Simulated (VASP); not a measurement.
Here is a VASP 6.6.1 calculation.

Contents of INCAR:

```
SYSTEM = SiC3
PREC = Accurate
ENCUT = 600
EDIFF = 1E-6
ISMEAR = 0
SIGMA = 0.1
LREAL = .False.
LASPH = .True.
NELM = 120
ALGO = Normal
ISIF = 2
LWAVE = .False.
LCHARG = .False.
GGA = PE
NBANDS = 16
GGA_COMPAT = .False.
```

The input KPOINTS:

```
Automatic mesh
0
Gamma
  6 6 6
  0 0 0
```

The input POSCAR:

```
SiC3
1.0
    3.2123259403      0.0000000000      0.0000000000
    0.0000000000      3.2123259403      0.0000000000
    0.0000000000      0.0000000000      3.2123259403
Si C
1 3
Direct
    0.0000000000      0.0000000000      0.0000000000
    0.0000000000      0.5000000000      0.5000000000
    0.5000000000      0.0000000000      0.5000000000
    0.5000000000      0.5000000000      0.0000000000
```

Potentials or basis: VASP PAW PBE potentials, release 64 (Si, C).

Command:

```console
$ cat potpaw_PBE.64/Si/POTCAR potpaw_PBE.64/C/POTCAR > POTCAR
$ mpirun -np 1 vasp_std > vasp.out
```

Task: Estimate the band gap on the k mesh.

Result: Zero (bands 8 and 9 overlap by 3.38 eV).

Task: Estimate the pressure.

Result: 0.2 GPa.

The PBE single point behind this (4 atoms in its input) took 19 s of wall time on one MPI rank of Intel Xeon (Emerald Rapids). The host was shared, so the time is rough.
